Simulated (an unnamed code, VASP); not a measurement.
Two plane-wave programs on TaSi53

```
Ta Si
1.0
     0.00000    8.14068    8.14068
     8.14068    0.00000    8.14068
     8.14068    8.14068    0.00000
Ta Si
1 53
Direct
  0.24967 0.24982 0.25033
  0.25146 0.25156 0.58348
  0.25155 0.25154 0.91371
  0.25150 0.58316 0.25151
  0.24983 0.58340 0.58334
  0.25154 0.58337 0.91349
  0.25151 0.91346 0.25147
  0.25154 0.91368 0.58318
  0.24991 0.91671 0.91664
  0.58316 0.25150 0.25152
  0.58332 0.25003 0.58328
  0.58324 0.25159 0.91359
  0.58332 0.58330 0.24999
  0.58331 0.58340 0.58326
  0.58345 0.58353 0.91650
  0.58331 0.91359 0.25141
  0.58346 0.91647 0.58352
  0.58348 0.91645 0.91644
  0.91358 0.25148 0.25153
  0.91350 0.25164 0.58335
  0.91665 0.24996 0.91671
  0.91367 0.58321 0.25147
  0.91640 0.58355 0.58352
  0.91642 0.58349 0.91649
  0.91665 0.91667 0.24988
  0.91641 0.91648 0.58354
  0.91669 0.91675 0.91658
  0.16158 0.16150 0.16173
  0.16150 0.16163 0.51535
  0.16721 0.16729 0.83289
  0.16179 0.51480 0.16155
  0.16598 0.50049 0.50046
  0.16600 0.50049 0.83301
  0.16723 0.83256 0.16723
  0.16597 0.83308 0.50038
  0.16726 0.83280 0.83261
  0.51467 0.16174 0.16171
  0.50041 0.16606 0.50044
  0.50051 0.16606 0.83297
  0.50043 0.50040 0.16609
  0.49986 0.50005 0.50002
  0.50045 0.50049 0.83295
  0.50045 0.83297 0.16600
  0.50050 0.83309 0.50029
  0.49995 0.83332 0.83332
  0.83260 0.16725 0.16728
  0.83301 0.16605 0.50046
  0.83264 0.16733 0.83276
  0.83298 0.50041 0.16606
  0.83296 0.50056 0.50038
  0.83325 0.50002 0.83335
  0.83275 0.83265 0.16719
  0.83328 0.83335 0.49996
  0.83330 0.83331 0.83335
```

Alike in both runs: functional PBE; k mesh 1 × 1 × 1; occupations gaussian, width 0.05 eV; collinear spin.

The unnamed code relaxed the structure, and its values are those at the end. VASP's run is a single point on that final structure, the one shown.

|  | VASP | unnamed code |
| --- | --- | --- |
| version | VASP 6.6.1 | unnamed code |
| potentials or method | VASP PAW PBE potentials, release 64 (Ta_pv, Si) | scalar-relativistic, plane waves, PAW |
| plane-wave cutoff (eV) | 520 | 420 |
| valence electrons in the cell | 223 | 225 |

```tsv
	VASP	unnamed code	unnamed code less VASP
rms of the force components (eV/Å)	0.010	0.009	-0.0008
net moment per atom (μB)	0.02	0.02	0.000
size of the moment on the site where the two differ most (μB)	0.43	0.33	-0.105
```

Site moments also hang on the region over which each program counts them. VASP's potentials hold 223 valence electrons a cell and the unnamed code's 225, so a difference there can come from the potentials and not from the codes.

Spin-orbit coupling is off throughout.

How long it took:

|  | unnamed code | VASP |
| --- | --- | --- |
| wall time | 16 s | not given |
| run on | 4 threads | 1 core |
| processor | Intel Xeon 6975P-C (Granite Rapids) | virtual AMD Turin |
| launch command | `dft run input.yaml --threads 4 --pin off --max-ram 10240MiB --backend cpu --events-out ev --progress --plain --runs-dir out` | `mpirun -np 1 vasp_gam > vasp.out` |

Each run was timed once on a host shared with other jobs, which can slow it. The unnamed code's time covers its whole relaxation, of 4 steps. The unnamed code was a development build.
